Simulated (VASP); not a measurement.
Here is a VASP 6.6.1 calculation.

Contents of INCAR:

```
ALGO = Normal ; EDIFF = 1E-6
ENCUT = 600 ; GGA = PE
GGA_COMPAT = F ; ISIF = 2
ISMEAR = 0 ; LASPH = T
LCHARG = F ; LREAL = F
LWAVE = F ; NBANDS = 29
NELM = 120 ; PREC = Accurate
SIGMA = 0.1
```

Contents of KPOINTS:

```
k-points
0
Gamma
  10 10 6
```

POSCAR

```
MgZnS
1.0
    1.8063276122     -6.0433882835      0.0000000000
    1.8063276122      6.0433882835      0.0000000000
    0.0000000000      0.0000000000      5.1289223405
Mg Zn S
2 2 2
Direct
    0.3324268171      0.6675731829      0.7500000000
    0.6675731829      0.3324268171      0.2500000000
    0.0293073009      0.9706926991      0.7500000000
    0.9706926991      0.0293073009      0.2500000000
    0.6767876027      0.3232123973      0.7500000000
    0.3232123973      0.6767876027      0.2500000000
```

Potentials or basis: VASP PAW PBE potentials, release 64 (Mg, Zn, S).

The run is started by

```console
$ cat potpaw_PBE.64/Mg/POTCAR potpaw_PBE.64/Zn/POTCAR potpaw_PBE.64/S/POTCAR > POTCAR
$ mpirun -np 1 vasp_std > vasp.out
```

Q: Predict the largest force.

A: 0.017 eV/Å.

Q: Predict the pressure.

A: -0.1 GPa.

Q: What does it give for the band gap on the k mesh?

A: Zero (bands 20 and 21 overlap by 0.43 eV).

Forces in eV/Å, atoms in the order of the input:
```
Mg   0.000 -0.002  0.000
Mg   0.000  0.002  0.000
Zn   0.000  0.016  0.000
Zn   0.000 -0.016  0.000
S    0.000 -0.017  0.000
S    0.000  0.017  0.000
```

Caveat: semilocal functionals underestimate gaps, and a narrow one can read as zero.

Time and hardware: the PBE single point behind this (6 atoms in its input) needed 19 min (wall time) on one MPI rank of virtual AMD Turin. The host was shared with other jobs, which can slow a run.
